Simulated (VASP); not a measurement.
Ta5C: single point with PBE

The system is Ta5C.

```
Ta C
1.0
     2.96720    0.00000    0.00000
    -1.48360    2.56967    0.00000
     0.00000    0.00000   13.00092
Ta C
5 1
Direct
  0.33333 0.66667 0.94329
  0.00000 0.00000 0.14019
  0.33333 0.66667 0.33335
  0.00000 0.00000 0.52648
  0.33333 0.66667 0.72336
  0.00000 0.00000 0.83333
```

The cell was generated, and may not be a known phase.

| Quantity | Value |
| --- | --- |
| Program | VASP 6.6.1 |
| Task | single point |
| Functional | PBE |
| Potentials or basis | VASP PAW PBE potentials, release 64 (Ta_pv, C) |
| Cutoff | 520 eV |
| k mesh | 6 × 6 × 1 |
| Occupations | gaussian, width 0.1 eV |
| Spin | no spin polarisation |

```json
{
 "Pressure": "0.1 GPa",
 "Largest force": "0.036 eV/Å",
 "Band gap on the k mesh": "zero (an odd number of electrons rules out a gap without spin polarisation)"
}
```

Forces in eV/Å, atoms in the order of the input:
```
Ta   0.000  0.000  0.036
Ta   0.000  0.000  0.008
Ta   0.000  0.000 -0.002
Ta   0.000  0.000 -0.008
Ta   0.000  0.000 -0.033
C    0.000  0.000 -0.001
```

Stress tensor (GPa, compression positive):
```
-0.03  0.00  0.00
 0.00 -0.03  0.00
 0.00  0.00  0.32
```

Levels at points of the mesh, in eV from the Fermi level:
```csv
k point,band 26,band 27,band 28,band 29,band 30,band 31,band 32,band 33
"(0.00, 0.00, 0.00)",-0.30,-0.26,0.46,0.46,0.51,0.51,0.88,0.88
"(0.50, 0.00, 0.00)",-1.91,-1.02,-0.89,0.48,0.80,1.01,1.16,1.26
```

It took 78 s on 1 thread of Intel(R) Xeon(R) Platinum 8488C (Sapphire Rapids), with other jobs on the host, peak memory 0.22 GiB.

Caveat: the k points lie up to 0.48 Å⁻¹ apart, too coarse for converged energies and pressures of a metal; spin-orbit coupling is left out, which moves the levels of the heavy elements.
